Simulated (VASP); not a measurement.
Set up this calculation in VASP 6.6.1, as the native input.

| Quantity | Value |
| --- | --- |
| Task | single point |
| Functional | PBE |
| Dispersion | D3(BJ) |
| Potentials or basis | VASP PAW PBE potentials, release 64 (Al, O) |
| Cutoff | 520 eV |
| k mesh | 8 × 6 × 4 |
| Occupations | gaussian, width 0.02 eV |
| Spin | no spin polarisation |
| Dipole correction | no |
| Further INCAR settings | ALGO = Normal; EDIFF = 1e-06; NBANDS = 35 |

The structure of Al2O3 lies in POSCAR:

```
Al2O3
1.0
    3.0380624684     -0.0000015492      0.0000031452
   -0.0000019393      3.5236498405      0.0000261327
   -0.0000009818      0.0001068956      8.9824489502
Al O
4 6
Direct
    0.2431400588      0.7650520046      0.8714428483
    1.2431415107      0.7650241738      0.3062026749
   -0.2568600151      0.5040820568      0.5888294673
    0.7431397197      0.2618657030      0.0888288561
    0.7431410373      0.7507295006      0.4090562583
    0.7431389276      0.7616903466      0.0888386153
    0.2431396354      0.2756017122      0.5888436385
   -0.2568596977      0.7507541085      0.7685996015
    0.2431388176      0.2609584282      0.9462781894
    0.2431400057      0.2609419656      0.2313798505
```

The input as run:

INCAR

```
SYSTEM = Al2O3
PREC = Accurate ; ENCUT = 520
EDIFF = 1E-6 ; ISMEAR = 0
SIGMA = 0.02 ; LREAL = .False.
LASPH = .True. ; NELM = 100
ALGO = Normal ; ISIF = 2
LWAVE = .False. ; LCHARG = .False.
GGA = PE ; IVDW = 12
NBANDS = 35
```

KPOINTS

```
regular mesh
0
Gamma
  8 6 4
  0 0 0
```

Potentials or basis: VASP PAW PBE potentials, release 64 (Al, O).

Launch:

```sh
$ cat potpaw_PBE.64/Al/POTCAR potpaw_PBE.64/O/POTCAR > POTCAR
$ mpirun -np 1 vasp_std > vasp.out
```

It gave:

| Quantity | Value |
| --- | --- |
| Pressure | -0.1 GPa |
| Largest force | 0.023 eV/Å |
| Band gap on the k mesh | 3.78 eV (least direct gap 4.33 eV) |
| Dispersion energy per atom | -0.210 eV |

It took 4.9 min on 1 thread of Intel(R) Xeon(R) Platinum 8259CL CPU @ 2.50GHz (Skylake/Cascade Lake) (shared host), peak memory 0.31 GiB.
